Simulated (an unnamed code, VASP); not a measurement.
**La3Pb in VASP and in the unnamed code**

```
CELL_PARAMETERS angstrom
5.11741 0.03979 -0.01841
0.03979 5.05652 0.11200
-0.01841 0.11200 5.07384
ATOMIC_POSITIONS crystal
La 0.47629 0.53076 0.99323
La 0.51720 0.99929 0.49765
La 0.02685 0.49186 0.51181
Pb 0.97395 0.00219 0.02104
```

Alike in both runs: task single point; functional LDA; k mesh 3 × 3 × 3; no spin polarisation.

|  | VASP | unnamed code |
| --- | --- | --- |
| version | VASP 6.6.1 | unnamed code |
| potentials or method | VASP PAW LDA potentials, release 64 (La, Pb_d), cutoff 520 eV | plane waves, PAW |
| occupations | methfessel-paxton of order 1, width 0.1 eV | cold |
| valence electrons in the cell | 47 | 47 |

```tsv
	VASP	unnamed code	unnamed code less VASP
pressure (GPa)	-3.0	-3.0	+0.05
traceless stress, the component that is largest in VASP (GPa)	-0.58	-0.62	-0.038
rms of the force components (eV/Å)	0.245	0.251	+0.0053
```

LDA's correlation is that of Perdew and Zunger in VASP and of Perdew and Wang (1992) in the unnamed code. Atom by atom the forces differ by 0.007 eV/Å (rms over components). The unnamed code's warnings: stress scf threshold loose.

The k mesh is coarse, so the values compare programs but aren't converged. Neither program's run includes spin-orbit coupling.
